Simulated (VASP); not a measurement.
# SrLi2BS4: single point with LDA

Crystal: SrLi2BS4.

```
B Sr Li S
1.0
    -3.17849    3.17849    3.77944
     3.17849   -3.17849    3.77944
     3.17849    3.17849   -3.77944
B Sr Li S
1 1 2 4
Direct
  0.00000 0.00000 0.00000
  0.50000 0.50000 0.00000
  0.25000 0.75000 0.50000
  0.75000 0.25000 0.50000
  0.03526 0.03526 0.41320
  0.96474 0.37794 0.00000
  0.62206 0.62206 0.58680
  0.37794 0.96474 0.00000
```

- Program: VASP 6.6.1
- Task: single point
- Functional: LDA
- Potentials or basis: VASP PAW LDA potentials, release 64 (B, Sr_sv, Li_sv, S)
- Cutoff: 520 eV
- k mesh: 4 × 4 × 4
- Occupations: methfessel-paxton, width 0.1468 eV
- Spin: no spin polarisation

* Largest force: 2.802 eV/Å
* Band gap on the k mesh: zero (an odd number of electrons rules out a gap without spin polarisation)

Forces on the atoms (eV/Å):
```
B    0.000  0.000  0.000
Sr   0.000  0.000  0.000
Li   0.000  0.000  0.000
Li   0.000  0.000  0.000
S   -1.659 -1.659  1.533
S   -1.659  1.659 -1.533
S    1.659  1.659  1.533
S    1.659 -1.659 -1.533
```

Levels at points of the mesh, in eV from the Fermi level:
```
           k point  band 19  band 20  band 21  band 22  band 23  band 24  band 25  band 26
(0.00, 0.00, 0.00)    -0.63     0.05     0.15     0.15     3.73     4.18     5.15     5.28
(0.50, 0.00, 0.00)    -0.88    -0.51    -0.21    -0.06     3.22     3.86     4.94     5.31
(0.50, 0.50, 0.00)    -0.89    -0.74    -0.67    -0.05     3.42     4.18     4.89     5.09
(0.50, 0.50, 0.50)    -1.34    -0.03    -0.03     0.54     2.33     4.42     4.42     4.67
```

It took 100 s on 1 thread of Oxide Virtual Turin-like Processor (shared host), peak memory 0.26 GiB.

Caveat: an odd number of electrons without spin polarisation forces a metal; a magnetic or distorted state may lie lower.
